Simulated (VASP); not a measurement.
# HfMo2As4 (F-43m) in VASP: single point with PBE

Aim: the single point of HfMo2As4 with PBE.

Program: VASP 6.6.1. These are calculated values, not measurements. Logs are shortened: lines on timing, memory, paths and dates and some standing lists are left out, and cuts for length are marked.

## (1) The cell of the first run

Symmetry: F-43m, No. 216, cubic system. Conventional cell: a = 10.739 Å, b = 10.739 Å, c = 10.739 Å, α = 90.00°, β = 90.00°, γ = 90.00°. Within 5.8 Å of Hf (site symmetry -43m) lie 12 As at 4.45 Å and 10 Mo at 4.65 to 5.37 Å. Within 3.1 Å of Mo (site symmetry -43m) lie 4 As at 2.32 Å. Within 3.1 Å of Mo (site symmetry -43m) lie 4 As at 2.33 Å. As (site symmetry 3m) has 2 Mo at 2.32 to 2.33 Å within 3.1 Å.

The cell was generated, and may not be a known phase.

## (2) Single point, PBE

File INCAR:

```
SYSTEM = HfMo2As4
  PREC = Accurate
  ENCUT = 500
  EDIFF = 1E-6
  ISMEAR = 0
  SIGMA = 0.2
  LREAL = .FALSE.
  LASPH = .TRUE.
  NELM = 120
  ALGO = Normal
  ISIF = 2
  LWAVE = .FALSE.
  LCHARG = .FALSE.
  GGA = PE
  NBANDS = 38
  GGA_COMPAT = .FALSE.
```

File KPOINTS:

```
Automatic mesh
0
G
  3 3 3
  0 0 0
```

File POSCAR:

```
HfMo2As4
1.0
    0.0000000000      5.3695187385      5.3695187385
    5.3695187385      0.0000000000      5.3695187385
    5.3695187385      5.3695187385      0.0000000000
Hf Mo As
1 2 4
Direct
    0.2500000000      0.2500000000      0.2500000000
    0.7500000000      0.7500000000      0.7500000000
    0.5000000000      0.5000000000      0.5000000000
    0.6253443286      0.6253443286      0.6253443286
    0.6253443286      0.6253443286      0.1239670142
    0.6253443286      0.1239670142      0.6253443286
    0.1239670142      0.6253443286      0.6253443286
```

Potentials or basis: VASP PAW PBE potentials, release 64 (Hf_pv, Mo_sv, As).

Run with:

```
> cat potpaw_PBE.64/Hf_pv/POTCAR potpaw_PBE.64/Mo_sv/POTCAR potpaw_PBE.64/As/POTCAR > POTCAR
> mpirun -np 1 vasp_std > vasp.out
```

OUTCAR:

```text
SYSTEM = HfMo2As4
   PREC = Accurate
   ENCUT = 500
   EDIFF = 1E-6
   ISMEAR = 0
   LREAL = .FALSE.
   LASPH = .TRUE.
   NELM = 120
   ISIF = 2
   GGA = PE

 ion  position               nearest neighbor table
   1  0.250  0.250  0.250-
   2  0.750  0.750  0.750-   5 2.32   6 2.32   7 2.32   4 2.32
   3  0.500  0.500  0.500-   4 2.33   5 2.33   6 2.33   7 2.33
   4  0.625  0.625  0.625-   2 2.32   3 2.33
   5  0.625  0.625  0.124-   2 2.32   3 2.33
   6  0.625  0.124  0.625-   2 2.32   3 2.33
   7  0.124  0.625  0.625-   2 2.32   3 2.33

  LATTYP: Found a face centered cubic cell.
 ALAT       =    10.7390374770

  Lattice vectors:

 A1 = (   0.0000000000,   5.3695187385,   5.3695187385)
 A2 = (   5.3695187385,   0.0000000000,   5.3695187385)
 A3 = (   5.3695187385,   5.3695187385,   0.0000000000)

Analysis of symmetry for initial positions (statically):
=====================================================================
 Subroutine PRICEL returns:
 Original cell was already a primitive cell.

 Routine SETGRP: Setting up the symmetry group for a
 face centered cubic supercell.

 Subroutine GETGRP returns: Found 24 space group operations
 (whereof 24 operations were pure point group operations)
 out of a pool of 48 trial point group operations.

The static configuration has the point symmetry T_d .

Analysis of symmetry for dynamics (positions and initial velocities):
=====================================================================
 Subroutine PRICEL returns:
 Original cell was already a primitive cell.

 Routine SETGRP: Setting up the symmetry group for a
 face centered cubic supercell.

 Subroutine GETGRP returns: Found 24 space group operations
 (whereof 24 operations were pure point group operations)
 out of a pool of 48 trial point group operations.

The dynamic configuration has the point symmetry T_d .

 Subroutine INISYM returns: Found 24 space group operations
 (whereof 24 operations are pure point group operations),
 and found     1 'primitive' translations

----------------------------------------------------------------------------------------

                                     Primitive cell

  volume of cell :     309.6250

[... 76 lines left out ...]
   NELM   =    120;   NELMIN=  2; NELMDL= -5     # of ELM steps
   EDIFF  = 0.1E-05   stopping-criterion for ELM
   LREAL  =      F    real-space projection
   EDIFFG = 0.1E-04   stopping-criterion for IOM
   NSW    =      0    number of steps for IOM
   IBRION =     -1    ionic relax: 0-MD 1-quasi-New 2-CG
   NFREE  =      0    steps in history (QN), initial steepest desc. (CG)
   ISIF   =      2    stress and relaxation
   ISYM   =      2    0-nonsym 1-usesym 2-fastsym
   POTIM  = 0.5000    time-step for ionic-motion
   TEBEG  =    0.0;   TEEND  =   0.0 temperature during run
   PSTRESS=    0.0 pullay stress
   NELECT =      58.0000    total number of electrons
   NUPDOWN=      -1.0000    fix difference up-down
   EMIN   =  10.00;   EMAX   =-10.00  energy-range for DOS
   EFERMI =   0.00;   METHOD = LEGACY
   ISMEAR =     0;   SIGMA  =   0.20  broadening in eV -4-tet -1-fermi 0-gaus
   EFERMI_NEDOS =   21; number of points for ismear=-14 and -15
   IALGO  =     38    algorithm
   IMIX   =      4    mixing-type and parameters
     AMIX     =   0.40;   BMIX     =  1.00
     AMIX_MAG =   1.60;   BMIX_MAG =  1.00
  volume/ion in A,a.u.               =      44.23       298.49
  Fermi-wavevector in a.u.,A,eV,Ry     =   0.936711  1.770126 11.938117  0.877427
  Thomas-Fermi vector in A             =   2.063748
   LORBIT       =      0    0 simple, 1 ext, 2 COOP (PROOUT), +10 PAW based schemes
   GGA     = PE    functional components
   LHFCALC =     F    Hartree Fock is set to
   AEXX    =    0.0000 exact exchange contribution
   IVDW    =     0    specifies the selected vdW correction
   LEPSILON=     F    determine dielectric tensor
   LRPA    =     F    only Hartree local field effects (RPA)
 non-spin polarized calculation
 Gauss-broadening in eV      SIGMA  =   0.20
  energy-cutoff  :      500.00
  volume of cell :      309.63
 maximum number of plane-waves:      7873
   NGX = 27   NGY = 27   NGZ = 27

 number of electron      57.9999996 magnetization

 Free energy of the ion-electron system (eV)
  ---------------------------------------------------
  ext. energy  EPLUGINS =         0.00000000
  ---------------------------------------------------
  free energy    TOTEN  =       -42.08359555 eV

  energy without entropy =      -41.87405530  energy(sigma->0) =      -41.97882543

 E-fermi :   0.6418     XC(G=0):  -6.9555

 val. band max:        0.6198545298   @ k =  -0.3333   0.3333   0.0000
 cond. band min:       0.7039466760   @ k =   0.3333   0.3333   0.0000
 fundamental gap:      0.0840921462
 Fermi energy:         0.6417777847

 k-point     1 :       0.0000    0.0000    0.0000
  band No.  band energies     occupation
      1     -60.0592      2.00000
      2     -60.0122      2.00000
      3     -34.2477      2.00000
      4     -34.2477      2.00000
      5     -34.2477      2.00000
      6     -34.2075      2.00000
[... 153 lines left out ...]
     37       2.4257      0.00000
     38       2.9366      0.00000

------------------------ aborting loop because EDIFF is reached ----------------------------------------

  FORCE on cell =-STRESS in cart. coord.  units (eV):
  Direction    XX          YY          ZZ          XY          YZ          ZX
  --------------------------------------------------------------------------------------
  -------------------------------------------------------------------------------------
  Total        0.2108245      0.2108245      0.2108245      0.0000000      0.0000000      0.0000000
  in kB        1.0909267      1.0909267      1.0909267      0.0000000      0.0000000      0.0000000
  external PRESSURE =       1.0909267 kB  Pullay stress =       0.0000000 kB

 VOLUME and BASIS-vectors are now :
 -----------------------------------------------------------------------------
  energy-cutoff  :      500.00
  volume of cell :      309.63
      direct lattice vectors                 reciprocal lattice vectors
     0.000000000  5.369518739  5.369518739    -0.093118215  0.093118215  0.093118215
     5.369518739  0.000000000  5.369518739     0.093118215 -0.093118215  0.093118215
     5.369518739  5.369518739  0.000000000     0.093118215  0.093118215 -0.093118215

 POSITION                                       TOTAL-FORCE (eV/Angst)
 -----------------------------------------------------------------------------------
      2.68476      2.68476      2.68476         0.000000      0.000000      0.000000
      8.05428      8.05428      8.05428         0.000000      0.000000      0.000000
      5.36952      5.36952      5.36952         0.000000      0.000000      0.000000
      6.71560      6.71560      6.71560        -0.004407     -0.004407     -0.004407
      4.02344      4.02344      6.71560         0.004407      0.004407     -0.004407
      4.02344      6.71560      4.02344         0.004407     -0.004407      0.004407
      6.71560      4.02344      4.02344        -0.004407      0.004407      0.004407
 -----------------------------------------------------------------------------------
    total drift:                                0.000000      0.000000      0.000000

  FREE ENERGIE OF THE ION-ELECTRON SYSTEM (eV)
  ---------------------------------------------------
  free  energy   TOTEN  =       -42.0835955533 eV

  energy  without entropy=      -41.8740552976  energy(sigma->0) =      -41.97882543
```

stdout:

```text
POSCAR found type information on POSCAR HfMoAs
 POSCAR found :  3 types and       7 ions
 scaLAPACK will be used
 LDA part: xc-table for (Slater+PW92), standard interpolation
 POSCAR, INCAR and KPOINTS ok, starting setup
 FFT: planning ... GRIDC
 FFT: planning ... GRID_SOFT
 FFT: planning ... GRID
 WAVECAR not read
 entering main loop
```

Wall time 1.7 min (1 thread of Intel Xeon (Emerald Rapids), shared host); peak memory 0.45 GiB.

Results:

```
Free energy            : -42.0836 eV
Pressure               : 0.1 GPa
Largest force          : 0.008 eV/Å
Band gap on the k mesh : zero (bands 29 and 30 overlap by 0.05 eV)
```

Forces on the atoms (eV/Å):
```
Hf   0.000  0.000  0.000
Mo   0.000  0.000  0.000
Mo   0.000  0.000  0.000
As  -0.004 -0.004 -0.004
As   0.004  0.004 -0.004
As   0.004 -0.004  0.004
As  -0.004  0.004  0.004
```

Caveat: spin-orbit coupling is left out, which moves the levels of the heavy elements.

The gap in the log of VASP goes by the Fermi energy; the results here count the filled bands.